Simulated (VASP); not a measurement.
# LaH in VASP: a series of runs

Runs on LaH. Level: PBE. Tasks: single point.

All numbers are computed with VASP 6.6.1; they aren't measurements. Logs are shortened: lines on timing, memory, paths and dates and some standing lists are left out, and cuts for length are marked.

## 1. The cell of the first run

The typed cell holds 2 atoms: a = 3.727 Å, b = 3.727 Å, c = 3.727 Å, α = 119.99°, β = 119.99°, γ = 90.02°.

The cell was generated, and may not be a known phase.

## 2. Single point, PBE

INCAR reads:

```
  PREC = Accurate
  ENCUT = 520
  EDIFF = 1E-6
  ISMEAR = 0
  SIGMA = 0.2
  LREAL = F
  LASPH = T
  NELM = 100
  ALGO = Normal
  ISIF = 2
  LWAVE = F
  LCHARG = F
  GGA = PE
  NBANDS = 13
```

KPOINTS reads:

```
Automatic mesh
0
Gamma
  7 7 7
```

POSCAR reads:

```
LaH
1.0
   -1.8640083789      1.8640083789      2.6352178042
    1.8640083789     -1.8640083789      2.6352178042
    1.8640083789      1.8640083789     -2.6352178042
La H
1 1
Direct
    0.0000000000      0.0000000000      0.0000000000
    0.5000000000      0.5000000000      0.0000000000
```

Potentials or basis: VASP PAW PBE potentials, release 64 (La, H).

Launch:

```bash
$ cat potpaw_PBE.64/La/POTCAR potpaw_PBE.64/H/POTCAR > POTCAR
$ mpirun -np 1 vasp_std > vasp.out
```

OUTCAR:

```text
PREC = Accurate
   ENCUT = 520
   EDIFF = 1E-6
   ISMEAR = 0
   LREAL = F
   LASPH = T
   NELM = 100
   ISIF = 2
   GGA = PE

 ion  position               nearest neighbor table
   1  0.000  0.000  0.000-
   2  0.500  0.500  0.000-

  LATTYP: Found a body centered tetragonal cell.
 ALAT       =     3.7280167578
 C/A-ratio  =     1.4137371023

  Lattice vectors:

 A1 = (  -1.8640083789,   1.8640083789,   2.6352178042)
 A2 = (   1.8640083789,  -1.8640083789,   2.6352178042)
 A3 = (   1.8640083789,   1.8640083789,  -2.6352178042)

Analysis of symmetry for initial positions (statically):
=====================================================================
 Subroutine PRICEL returns:
 Original cell was already a primitive cell.

 Routine SETGRP: Setting up the symmetry group for a
 body centered tetragonal supercell.

 Subroutine GETGRP returns: Found 16 space group operations
 (whereof 16 operations were pure point group operations)
 out of a pool of 16 trial point group operations.

The static configuration has the point symmetry D_4h.

Analysis of symmetry for dynamics (positions and initial velocities):
=====================================================================
 Subroutine PRICEL returns:
 Original cell was already a primitive cell.

 Routine SETGRP: Setting up the symmetry group for a
 body centered tetragonal supercell.

 Subroutine GETGRP returns: Found 16 space group operations
 (whereof 16 operations were pure point group operations)
 out of a pool of 16 trial point group operations.

The dynamic configuration has the point symmetry D_4h.

 Subroutine INISYM returns: Found 16 space group operations
 (whereof 16 operations are pure point group operations),
 and found     1 'primitive' translations

----------------------------------------------------------------------------------------

                                     Primitive cell

  volume of cell :      36.6245

  direct lattice vectors                    reciprocal lattice vectors
    -1.864008379  1.864008379  2.635217804     0.000000000  0.268239138  0.189737637
     1.864008379 -1.864008379  2.635217804     0.268239138  0.000000000  0.189737637
     1.864008379  1.864008379 -2.635217804     0.268239138  0.268239138  0.000000000

  length of vectors
     3.727388811  3.727388811  3.727388811     0.328561419  0.328561419  0.379347426

  position of ions in fractional coordinates (direct lattice)
     0.000000000  0.000000000  0.000000000
     0.500000000  0.500000000  0.000000000

  ion indices of the primitive-cell ions
   primitive index   ion index
                 1           1
                 2           2

----------------------------------------------------------------------------------------

 KPOINTS: Automatic mesh

Automatic generation of k-mesh.
 Grid dimensions read from file:
 generate k-points for:    7    7    7

 Generating k-lattice:

  Cartesian coordinates                     Fractional coordinates (reciprocal lattice)
     0.000000000  0.038319877  0.027105377     0.142857143  0.000000000  0.000000000
     0.038319877  0.000000000  0.027105377     0.000000000  0.142857143  0.000000000
     0.038319877  0.038319877  0.000000000     0.000000000  0.000000000  0.142857143

  Length of vectors
     0.046937346  0.046937346  0.054192489

  Shift w.r.t. Gamma in fractional coordinates (k-lattice)
     0.000000000  0.000000000  0.000000000

 Subroutine IBZKPT returns following result:
 ===========================================

 Found     40 irreducible k-points:

 Following reciprocal coordinates:
            Coordinates               Weight
  0.000000  0.000000  0.000000      1.000000
  0.142857 -0.000000  0.000000      8.000000
  0.285714  0.000000  0.000000      8.000000
  0.428571 -0.000000  0.000000      8.000000
  0.142857  0.142857  0.000000      8.000000
  0.285714  0.142857  0.000000     16.000000
[... 16 lines left out ...]
 -0.142857  0.285714  0.142857      8.000000
 -0.428571  0.428571  0.142857      8.000000
 [... further k-points ...]
   k-points           NKPTS =     40   k-points in BZ     NKDIM =     40   number of bands    NBANDS=     13
   number of dos      NEDOS =    301   number of ions     NIONS =      2
   total plane-waves  NPLWV =  21952
   dimension x,y,z NGX =    28 NGY =   28 NGZ =   28
   dimension x,y,z NGXF=    56 NGYF=   56 NGZF=   56
   ions per type =               1   1
   NGX,Y,Z   is equivalent  to a cutoff of  12.49, 12.49, 12.49 a.u.
   NGXF,Y,Z  is equivalent  to a cutoff of  24.98, 24.98, 24.98 a.u.
 SYSTEM =  unknown system
   PREC   = accura    normal or accurate (medium, high low for compatibility)
   ISTART =      0    job   : 0-new  1-cont  2-samecut
   ICHARG =      2    charge: 1-file 2-atom 10-const
   ISPIN  =      1    spin polarized calculation?
   LNONCOLLINEAR =      F non collinear calculations
   LSORBIT =      F    spin-orbit coupling
   LASPH  =      T    aspherical Exc in radial PAW
   ENCUT  =  520.0 eV  38.22 Ry    6.18 a.u.   6.93  6.93  6.93*2*pi/ulx,y,z
   NELM   =    100;   NELMIN=  2; NELMDL= -5     # of ELM steps
   EDIFF  = 0.1E-05   stopping-criterion for ELM
   LREAL  =      F    real-space projection
   EDIFFG = 0.1E-04   stopping-criterion for IOM
   NSW    =      0    number of steps for IOM
   IBRION =     -1    ionic relax: 0-MD 1-quasi-New 2-CG
   NFREE  =      0    steps in history (QN), initial steepest desc. (CG)
   ISIF   =      2    stress and relaxation
   ISYM   =      2    0-nonsym 1-usesym 2-fastsym
   POTIM  = 0.5000    time-step for ionic-motion
   TEBEG  =    0.0;   TEEND  =   0.0 temperature during run
   PSTRESS=    0.0 pullay stress
   NELECT =      12.0000    total number of electrons
   NUPDOWN=      -1.0000    fix difference up-down
   EMIN   =  10.00;   EMAX   =-10.00  energy-range for DOS
   EFERMI =   0.00;   METHOD = LEGACY
   ISMEAR =     0;   SIGMA  =   0.20  broadening in eV -4-tet -1-fermi 0-gaus
   EFERMI_NEDOS =   21; number of points for ismear=-14 and -15
   IALGO  =     38    algorithm
   IMIX   =      4    mixing-type and parameters
     AMIX     =   0.40;   BMIX     =  1.00
     AMIX_MAG =   1.60;   BMIX_MAG =  1.00
  volume/ion in A,a.u.               =      18.31       123.58
  Fermi-wavevector in a.u.,A,eV,Ry     =   1.128612  2.132767 17.330613  1.273764
  Thomas-Fermi vector in A             =   2.265302
   LORBIT       =      0    0 simple, 1 ext, 2 COOP (PROOUT), +10 PAW based schemes
   GGA     = PE    functional components
   LHFCALC =     F    Hartree Fock is set to
   AEXX    =    0.0000 exact exchange contribution
   IVDW    =     0    specifies the selected vdW correction
   LEPSILON=     F    determine dielectric tensor
   LRPA    =     F    only Hartree local field effects (RPA)
 non-spin polarized calculation
 Gauss-broadening in eV      SIGMA  =   0.20
  energy-cutoff  :      520.00
  volume of cell :       36.62
 maximum number of plane-waves:       998
   NGX = 13   NGY = 13   NGZ = 13

 number of electron      11.9999998 magnetization

 Free energy of the ion-electron system (eV)
  ---------------------------------------------------
  ext. energy  EPLUGINS =         0.00000000
  ---------------------------------------------------
  free energy    TOTEN  =        -9.14771947 eV

  energy without entropy =       -9.13301151  energy(sigma->0) =       -9.14036549

 E-fermi :   8.5895     XC(G=0): -10.0319

 val. band max:        8.5712997415   @ k =  -0.1429   0.1429   0.1429
 cond. band min:       8.6918638538   @ k =  -0.1429   0.1429   0.0000
 fundamental gap:      0.1205641124
 Fermi energy:         8.5894957426

 k-point     1 :       0.0000    0.0000    0.0000
  band No.  band energies     occupation
      1     -24.4001      2.00000
      2      -7.3641      2.00000
      3      -7.3641      2.00000
      4      -7.3641      2.00000
      5       2.4586      2.00000
      6       9.7934      0.00000
      7       9.8361      0.00000
      8       9.8361      0.00000
      9       9.8392      0.00000
     10      10.2166      0.00000
     11      10.2166      0.00000
     12      10.2174      0.00000
     13      10.9383      0.00000

 k-point     2 :       0.1429   -0.0000    0.0000
  band No.  band energies     occupation
      1     -24.3604      2.00000
      2      -7.7010      2.00000
      3      -7.3994      2.00000
      4      -7.3992      2.00000
      5       2.9679      2.00000
      6       8.9105      0.02320
      7       9.8787      0.00000
      8       9.8808      0.00000
      9       9.9395      0.00000
     10      10.2185      0.00000
     11      10.2191      0.00000
     12      10.5313      0.00000
     13      10.9420      0.00000

 k-point     3 :       0.2857    0.0000    0.0000
  band No.  band energies     occupation
      1     -24.2694      2.00000
      2      -8.3788      2.00000
      3      -7.4770      2.00000
      4      -7.4765      2.00000
      5       4.0694      2.00000
      6       7.8061      2.00000
      7       9.6763      0.00000
      8       9.6792      0.00000
      9       9.7844      0.00000
     10      10.2905      0.00000
     11      10.2908      0.00000
     12      10.8208      0.00000
     13      10.9100      0.00000

 k-point     4 :       0.4286   -0.0000    0.0000
  band No.  band energies     occupation
      1     -24.1944      2.00000
      2      -8.8653      2.00000
      3      -7.5377      2.00000
      4      -7.5370      2.00000
      5       5.0958      2.00000
      6       6.6998      2.00000
      7       9.3958      0.00000
      8       9.3991      0.00000
      9      10.0424      0.00000
     10      10.3348      0.00000
     11      10.3350      0.00000
     12      10.8123      0.00000
     13      10.8126      0.00000

 k-point     5 :       0.1429    0.1429    0.0000
  band No.  band energies     occupation
      1     -24.3036      2.00000
      2      -8.0392      2.00000
      3      -7.5873      2.00000
      4      -7.4131      2.00000
      5       3.6108      2.00000
      6       8.5707      1.10571
      7       8.8909      0.03306
      8       9.9638      0.00000
      9      10.0110      0.00000
     10      10.3367      0.00000
     11      10.3926      0.00000
     12      10.7065      0.00000
     13      10.8663      0.00000
[... 257 lines left out ...]
 k-point    22 :      -0.2857    0.2857    0.1429
  band No.  band energies     occupation
      1     -24.2049      2.00000
      2      -8.4385      2.00000
      3      -7.8431      2.00000
      4      -7.6057      2.00000
      5       4.0098      2.00000
      6       8.0559      1.99984
      7       8.4963      1.49030
      8      10.0986      0.00000
      9      10.2418      0.00000
     10      10.4280      0.00000
     11      10.5414      0.00000
     12      10.7126      0.00000
     13      10.7909      0.00000

 k-point    23 :      -0.1429    0.2857    0.1429
  band No.  band energies     occupation
      1     -24.2177      2.00000
      2      -8.5372      2.00000
      3      -7.7469      2.00000
      4      -7.4988      2.00000
      5       4.4521      2.00000
      6       7.5729      2.00000
      7       8.9313      0.01565
      8       9.7037      0.00000
      9      10.2097      0.00000
     10      10.3850      0.00000
     11      10.3903      0.00000
     12      10.8121      0.00000
     13      10.8445      0.00000

 k-point    24 :      -0.4286    0.4286    0.1429
  band No.  band energies     occupation
      1     -24.1252      2.00000
      2      -8.5843      2.00000
      3      -8.0375      2.00000
      4      -7.8841      2.00000
      5       3.4135      2.00000
      6       7.6349      2.00000
      7       9.5768      0.00000
      8      10.1975      0.00000
      9      10.3919      0.00000
     10      10.4265      0.00000
     11      10.6973      0.00000
     12      10.7369      0.00000
     13      10.7899      0.00000

 [... further k-points ...]

------------------------ aborting loop because EDIFF is reached ----------------------------------------

  FORCE on cell =-STRESS in cart. coord.  units (eV):
  Direction    XX          YY          ZZ          XY          YZ          ZX
  --------------------------------------------------------------------------------------
  -------------------------------------------------------------------------------------
  Total       -0.0216274     -0.0216274     -0.0170364      0.0000000      0.0000000      0.0000000
  in kB       -0.9461143     -0.9461143     -0.7452757      0.0000000      0.0000000      0.0000000
  external PRESSURE =      -0.8791681 kB  Pullay stress =       0.0000000 kB

 VOLUME and BASIS-vectors are now :
 -----------------------------------------------------------------------------
  energy-cutoff  :      520.00
  volume of cell :       36.62
      direct lattice vectors                 reciprocal lattice vectors
    -1.864008379  1.864008379  2.635217804     0.000000000  0.268239138  0.189737637
     1.864008379 -1.864008379  2.635217804     0.268239138  0.000000000  0.189737637
     1.864008379  1.864008379 -2.635217804     0.268239138  0.268239138  0.000000000

 POSITION                                       TOTAL-FORCE (eV/Angst)
 -----------------------------------------------------------------------------------
      0.00000      0.00000      0.00000         0.000000      0.000000     -0.000000
      0.00000      0.00000      2.63522        -0.000000     -0.000000      0.000000
 -----------------------------------------------------------------------------------
    total drift:                                0.000000     -0.000000     -0.000000

  FREE ENERGIE OF THE ION-ELECTRON SYSTEM (eV)
  ---------------------------------------------------
  free  energy   TOTEN  =        -9.1477194682 eV

  energy  without entropy=       -9.1330115132  energy(sigma->0) =       -9.14036549
```

Run time: 11 s. Hardware: 1 thread of Intel Xeon 6975P-C (Granite Rapids), shared host; peak memory 0.17 GiB.

Results:

```
Free energy            : -9.1477 eV
Pressure               : -0.1 GPa
Band gap on the k mesh : zero (bands 6 and 7 overlap by 1.30 eV)
```

Caveat: spin-orbit coupling is left out, which moves the levels of the heavy elements.

## 3. Single point, PBE (16.60 Å³/atom)

This run uses another cell than the first one, of 16.60 Å³/atom.

INCAR reads:

```
ALGO = Normal
EDIFF = 1E-6
ENCUT = 520
GGA = PE
ISIF = 2
ISMEAR = 0
LASPH = True
LCHARG = False
LREAL = False
LWAVE = False
NBANDS = 13
NELM = 60
PREC = Accurate
SIGMA = 0.1
```

KPOINTS reads:

```
k-points
0
Gamma
  14 14 14
```

POSCAR reads:

```
LaH
1.0
    0.0000000000      2.5508865238      2.5508865238
    2.5508865238      0.0000000000      2.5508865238
    2.5508865238      2.5508865238      0.0000000000
La H
1 1
Direct
    0.0000000000      0.0000000000      0.0000000000
    0.5000000000      0.5000000000      0.5000000000
```

Potentials or basis: VASP PAW PBE potentials, release 64 (La, H).

Launch:

```bash
$ cat potpaw_PBE.64/La/POTCAR potpaw_PBE.64/H/POTCAR > POTCAR
$ mpirun -np 1 vasp_std > vasp.out
```

Run time: 26 s. Hardware: 1 thread of Intel Xeon 6975P-C (Granite Rapids), shared host; peak memory 0.2 GiB.

Results (log left out):

| Item | Value |
| --- | --- |
| Free energy | -9.0823 eV |
| Pressure | 5.6 GPa |
| Band gap on the k mesh | zero (bands 6 and 7 overlap by 1.41 eV) |

Levels at points of the mesh, in eV from the Fermi level:
```tsv
k point	band 4	band 5	band 6	band 7	band 8	band 9
(0.00, 0.00, 0.00)	-15.61	-6.25	1.27	1.31	1.31	1.31
(0.50, 0.00, 0.00)	-15.85	-3.18	-2.25	0.75	0.75	1.73
(0.50, 0.50, 0.00)	-16.31	-6.21	-1.93	2.01	2.01	2.06
```

Caveat: the cell stands under pressure; spin-orbit coupling is left out, which moves the levels of the heavy elements.

The gap in the log of VASP goes by the Fermi energy; the results here count the filled bands.